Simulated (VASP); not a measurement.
# Si (Fd-3m) in VASP: vibrations by perturbation theory with LDA

Aim: the vibrations by perturbation theory of Si with LDA.

All numbers are computed with VASP 6.6.1; they aren't measurements. Logs are shortened: lines on timing, memory, paths and dates and some standing lists are left out, and cuts for length are marked.

### 1 The cell of the first run

Symmetry: Fd-3m, No. 227, cubic system. Conventional cell: a = 5.402 Å, b = 5.402 Å, c = 5.402 Å, α = 90.00°, β = 90.00°, γ = 90.00°. Within 3.1 Å of Si (site symmetry -43m) lie 4 Si at 2.34 Å.

### 2 Vibrations by perturbation theory, LDA

File INCAR:

```
SYSTEM = Si
  PREC = Accurate
  ENCUT = 500
  EDIFF = 1E-8
  ISMEAR = 0
  SIGMA = 0.01
  LREAL = .FALSE.
  LASPH = .TRUE.
  NELM = 120
  ALGO = Normal
  ISIF = 2
  LWAVE = .FALSE.
  LCHARG = .TRUE.
  GGA = CA
  NBANDS = 11
  IBRION = 8
  NSW = 1
  GGA_COMPAT = .FALSE.
```

File KPOINTS:

```
Automatic mesh
0
G
  8 8 8
  0 0 0
```

File POSCAR:

```
Si
1.0
    0.0000000000      2.7010480152      2.7010480152
    2.7010480152      0.0000000000      2.7010480152
    2.7010480152      2.7010480152      0.0000000000
Si
2
Direct
    0.0000000000      0.0000000000      0.0000000000
    0.2500000000      0.2500000000      0.2500000000
```

Potentials or basis: VASP PAW LDA potentials, release 64 (Si).

Command:

```bash
> cat potpaw_LDA.64/Si/POTCAR > POTCAR
> mpirun -np 1 vasp_std > vasp.out
```

OUTCAR:

```text
SYSTEM = Si
   PREC = Accurate
   ENCUT = 500
   EDIFF = 1E-8
   ISMEAR = 0
   LREAL = .FALSE.
   LASPH = .TRUE.
   NELM = 120
   ISIF = 2
   GGA = CA
   IBRION = 8
   NSW = 1

 ion  position               nearest neighbor table
   1  0.000  0.000  0.000-   2 2.34   2 2.34   2 2.34   2 2.34
   2  0.250  0.250  0.250-   1 2.34   1 2.34   1 2.34   1 2.34

  LATTYP: Found a face centered cubic cell.
 ALAT       =     5.4020960304

  Lattice vectors:

 A1 = (   0.0000000000,   2.7010480152,   2.7010480152)
 A2 = (   2.7010480152,   0.0000000000,   2.7010480152)
 A3 = (   2.7010480152,   2.7010480152,   0.0000000000)

Analysis of symmetry for initial positions (statically):
=====================================================================
 Subroutine PRICEL returns:
 Original cell was already a primitive cell.

 Routine SETGRP: Setting up the symmetry group for a
 face centered cubic supercell.

 Subroutine GETGRP returns: Found 48 space group operations
 (whereof 24 operations were pure point group operations)
 out of a pool of 48 trial point group operations.

The static configuration has the point symmetry T_d .
 The point group associated with its full space group is O_h .

Analysis of symmetry for dynamics (positions and initial velocities):
=====================================================================
 Subroutine PRICEL returns:
 Original cell was already a primitive cell.

 Routine SETGRP: Setting up the symmetry group for a
 face centered cubic supercell.

 Subroutine GETGRP returns: Found 48 space group operations
 (whereof 24 operations were pure point group operations)
 out of a pool of 48 trial point group operations.

The dynamic configuration has the point symmetry T_d .
 The point group associated with its full space group is O_h .

 Subroutine INISYM returns: Found 48 space group operations
 (whereof 24 operations are pure point group operations),
 and found     1 'primitive' translations

----------------------------------------------------------------------------------------

                                     Primitive cell

  volume of cell :      39.4119

  direct lattice vectors                    reciprocal lattice vectors
     0.000000000  2.701048015  2.701048015    -0.185113333  0.185113333  0.185113333
     2.701048015  0.000000000  2.701048015     0.185113333 -0.185113333  0.185113333
     2.701048015  2.701048015  0.000000000     0.185113333  0.185113333 -0.185113333

  length of vectors
     3.819858736  3.819858736  3.819858736     0.320625697  0.320625697  0.320625697

  position of ions in fractional coordinates (direct lattice)
     0.000000000  0.000000000  0.000000000
     0.250000000  0.250000000  0.250000000

  ion indices of the primitive-cell ions
   primitive index   ion index
                 1           1
                 2           2

----------------------------------------------------------------------------------------

 KPOINTS: Automatic mesh

Automatic generation of k-mesh.
 Grid dimensions read from file:
 generate k-points for:    8    8    8

 Generating k-lattice:

  Cartesian coordinates                     Fractional coordinates (reciprocal lattice)
    -0.023139167  0.023139167  0.023139167     0.125000000  0.000000000  0.000000000
[... 75 lines left out ...]
   EFERMI_NEDOS =   21; number of points for ismear=-14 and -15
   IALGO  =     38    algorithm
   IMIX   =      4    mixing-type and parameters
     AMIX     =   0.40;   BMIX     =  1.00
     AMIX_MAG =   1.60;   BMIX_MAG =  1.00
  volume/ion in A,a.u.               =      19.71       132.98
  Fermi-wavevector in a.u.,A,eV,Ry     =   0.962120  1.818143 12.594569  0.925675
  Thomas-Fermi vector in A             =   2.091551
   LORBIT       =      0    0 simple, 1 ext, 2 COOP (PROOUT), +10 PAW based schemes
   GGA     = CA    functional components
   LHFCALC =     F    Hartree Fock is set to
   AEXX    =    0.0000 exact exchange contribution
   IVDW    =     0    specifies the selected vdW correction
   LEPSILON=     F    determine dielectric tensor
   LRPA    =     F    only Hartree local field effects (RPA)
 non-spin polarized calculation
 Gauss-broadening in eV      SIGMA  =   0.01
  energy-cutoff  :      500.00
  volume of cell :       39.41
 maximum number of plane-waves:      1012
   NGX = 13   NGY = 13   NGZ = 13

--------------------------------------- Ionic step        1  -------------------------------------------

 number of electron       8.0000001 magnetization

 Free energy of the ion-electron system (eV)
  ---------------------------------------------------
  ext. energy  EPLUGINS =         0.00000000
  ---------------------------------------------------
  free energy    TOTEN  =       -11.91552828 eV

  energy without entropy =      -11.91552828  energy(sigma->0) =      -11.91552828

 E-fermi :   5.9945     XC(G=0):  -9.6648

 val. band max:        5.9341885575   @ k =   0.0000   0.0000   0.0000
 cond. band min:       6.4236554394   @ k =   0.3750   0.3750   0.0000
 fundamental gap:      0.4894668819
 Fermi energy:         5.9944625129

 k-point     1 :       0.0000    0.0000    0.0000
  band No.  band energies     occupation
      1      -6.1323      2.00000
      2       5.9342      2.00000
      3       5.9342      2.00000
      4       5.9342      2.00000
      5       8.4642      0.00000
      6       8.4642      0.00000
      7       8.4642      0.00000
      8       9.3254      0.00000
      9      13.6693      0.00000
     10      13.6693      0.00000
     11      13.6780      0.00000
[... 309 lines left out ...]
 k-point    24 :      -0.3750    0.2500    0.1250
  band No.  band energies     occupation
      1      -3.2090      2.00000
      2      -0.9225      2.00000
      3       2.4187      2.00000
      4       3.7325      2.00000
      5       8.9542      0.00000
      6       8.9738      0.00000
      7      11.8263      0.00000
      8      13.0024      0.00000
      9      13.3017      0.00000
     10      16.4671      0.00000
     11      17.6276      0.00000

 [... further k-points ...]
[... 5 lines left out ...]
  --------------------------------------------------------------------------------------
  -------------------------------------------------------------------------------------
  Total        0.0116179      0.0116179      0.0116179      0.0000000      0.0000000      0.0000000
  in kB        0.4722934      0.4722934      0.4722934      0.0000000      0.0000000      0.0000000
  external PRESSURE =       0.4722934 kB  Pullay stress =       0.0000000 kB

 VOLUME and BASIS-vectors are now :
 -----------------------------------------------------------------------------
  energy-cutoff  :      500.00
  volume of cell :       39.41
      direct lattice vectors                 reciprocal lattice vectors
     0.000000000  2.701048015  2.701048015    -0.185113333  0.185113333  0.185113333
     2.701048015  0.000000000  2.701048015     0.185113333 -0.185113333  0.185113333
     2.701048015  2.701048015  0.000000000     0.185113333  0.185113333 -0.185113333

 POSITION                                       TOTAL-FORCE (eV/Angst)
 -----------------------------------------------------------------------------------
      0.00000      0.00000      0.00000        -0.000000     -0.000000     -0.000000
      1.35052      1.35052      1.35052         0.000000      0.000000      0.000000
 -----------------------------------------------------------------------------------
    total drift:                                0.000000      0.000000     -0.000000

  FREE ENERGIE OF THE ION-ELECTRON SYSTEM (eV)
  ---------------------------------------------------
  free  energy   TOTEN  =       -11.9155282812 eV

  energy  without entropy=      -11.9155282812  energy(sigma->0) =      -11.91552828

[... ionic steps 2 to 3 ...]

--------------------------------------- Ionic step        4  -------------------------------------------

 Free energy of the ion-electron system (eV)
  ---------------------------------------------------
  ---------------------------------------------------
  free energy    TOTEN  =        -0.01772487 eV

  energy without entropy =       -0.01772487

------------------------ aborting loop because EDIFF is reached ----------------------------------------

 INTERNAL STRAIN TENSOR  FOR ION    1  DIRECTION 1   (eV/Angst):
 -----------------------------------------------------------------------------
    -0.01228  0.00000  0.00000
     0.00000  0.00718  9.60303
     0.00000  9.60303  0.00718

 INTERNAL STRAIN TENSOR FOR ION    2 for displacements in x,y,z  (eV/Angst):
          X           Y           Z          XY          YZ          ZX
  --------------------------------------------------------------------------------
  x     0.00000    -0.00000    -0.00000     0.00000    -9.60303     0.00000
  y    -0.00000     0.00000    -0.00000     0.00000     0.00000    -9.60303
  z    -0.00000    -0.00000     0.00000    -9.60303     0.00000     0.00000

 SECOND DERIVATIVES (NOT SYMMETRIZED)
 ------------------------------------
               1X          1Y          1Z          2X          2Y          2Z
  1X   -13.612630    0.000000    0.000000   13.612630    0.000000    0.000000
  1Y     0.000000  -13.612630    0.000000    0.000000   13.612630    0.000000
  1Z     0.000000    0.000000  -13.612630    0.000000    0.000000   13.612630
  2X    13.612630    0.000000    0.000000  -13.612630    0.000000    0.000000
  2Y     0.000000   13.612630    0.000000    0.000000  -13.612630    0.000000
  2Z     0.000000    0.000000   13.612630    0.000000    0.000000  -13.612630

 Eigenvectors and eigenvalues of the dynamical matrix
 ----------------------------------------------------

   1 f  =   15.392158 THz    96.711784 2PiTHz  513.427141 cm-1    63.656824 meV
             X         Y         Z           dx          dy          dz
      0.000000  0.000000  0.000000     0.000000   -0.707107    0.000000
      1.350524  1.350524  1.350524     0.000000    0.707107    0.000000
[... 21 lines left out ...]
   6 f  =    0.000000 THz     0.000000 2PiTHz    0.000000 cm-1     0.000000 meV
             X         Y         Z           dx          dy          dz
      0.000000  0.000000  0.000000     0.000000    0.000000    0.707107
      1.350524  1.350524  1.350524     0.000000    0.000000    0.707107

--------------------------------------------------------------------------------------------------------

 ELASTIC MODULI CONTR FROM IONIC RELAXATION (kBar)
 Direction    XX          YY          ZZ          XY          YZ          ZX
 --------------------------------------------------------------------------------
 XX          -0.0000     -0.0000     -0.0000     -0.0000      0.0000     -0.0000
 YY          -0.0000     -0.0000     -0.0000     -0.0000     -0.0000     -0.0000
 ZZ          -0.0000     -0.0000     -0.0000      0.0000     -0.0000     -0.0000
 XY          -0.0000     -0.0000     -0.0000   -275.3964      0.0000     -0.0000
 YZ           0.0000     -0.0000     -0.0000      0.0000   -275.3964      0.0000
 ZX          -0.0000      0.0000     -0.0000      0.0000      0.0000   -275.3964
 --------------------------------------------------------------------------------
```

It took 35 s on 1 thread of Intel Xeon 8481C, shared host; peak memory 0.2 GiB.

Results:

- Highest phonon frequency at Γ: 513 cm⁻¹

Phonon frequencies in cm⁻¹ (negative: imaginary):
```
              q point        frequencies
(0.000, 0.000, 0.000)  0 0 0 513 513 513
```
